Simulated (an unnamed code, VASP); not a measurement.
# Two plane-wave programs on MoSe2

File INCAR:

```
  PREC = Accurate
  ENCUT = 400
  EDIFF = 1E-6
  ISMEAR = 0
  SIGMA = 0.02
  LREAL = False
  LASPH = True
  NELM = 120
  ALGO = Normal
  ISIF = 2
  LWAVE = False
  LCHARG = False
  LDIPOL = True
  IDIPOL = 3
  DIPOL = 0.5 0.5 0.500
  GGA = PE
  IVDW = 12
  NBANDS = 20
  GGA_COMPAT = False
  NELMDL = -8
```

File KPOINTS:

```
regular mesh
0
Gamma
  9 9 1
```

POSCAR

```
MoSe2
1.0
    3.2380000000      0.0000000000      0.0000000000
   -1.6190000000      2.8041902575      0.0000000000
    0.0000000000      0.0000000000     32.6832869434
Se Mo
2 1
Direct
    0.3333333333      0.6666666667      0.4478518402
    0.3333333333      0.6666666667      0.5521253181
    0.0000000000      0.0000000000      0.4999876323
```

Input for the unnamed code:

```yaml
crystal:
  lattice:
    - [3.238, 0.0, 0.0]
    - [-1.619, 2.8041902575, 0.0]
    - [0.0, 0.0, 32.6832869434]
  atoms:
    - { symbol: Se, position: [0.3333333333, 0.6666666667, 0.4478518402] }
    - { symbol: Mo, position: [0.0, 0.0, 0.4999876323] }
    - { symbol: Se, position: [0.3333333333, 0.6666666667, 0.5521253181] }
  periodic: [true, true, false]
basis:
  ecutwfc: 420
kpoints:
  mp_grid: { grid: [9, 9, 1] }
hamiltonian:
  xc: pbe
  pseudopotentials: { kind: paw, paw: { folder: soft_1 } }
  dispersion: d3bj
scf:
  occupations: { method: gaussian, width: 0.02 }
output:
  forces: true
  stress: true
  eigenvalues: true
```

Alike in both runs: task single point; functional PBE; dispersion D3(BJ); k mesh 9 × 9 × 1; occupations gaussian, width 0.02 eV; no spin polarisation.

|  | VASP | unnamed code |
| --- | --- | --- |
| version | VASP 6.6.1 | unnamed code |
| potentials or method | VASP PAW PBE potentials, release 64 (Se, Mo_sv), cutoff 400 eV | scalar-relativistic, plane waves, PAW |
| valence electrons in the cell | 26 | 46 |

```tsv
	VASP	unnamed code	unnamed code less VASP
gap on the k mesh at the Fermi level (eV)	1.53	1.53	-0.003
least direct gap on the mesh (eV)	1.71	1.71	-0.001
rms of the force components (eV/Å)	0.081	0.100	+0.0193
```

VASP's potentials hold 26 valence electrons a cell and the unnamed code's 46, so a difference there can come from the potentials and not from the codes. The unnamed code's warnings: structure snapped to symmetry.

Cost of the runs:

- unnamed code: 10 s of wall time on 2 threads of an Arm Neoverse N1, started by `dft run input.yaml --threads 2 --pin off --max-ram 6144MiB --backend cpu --events-out ev --progress --plain --runs-dir out`.

Each time is that of a single run on a host shared with other jobs, which can slow it. A time includes anything else that the run computed. The unnamed code was a development build. These times show the scale of the cost.
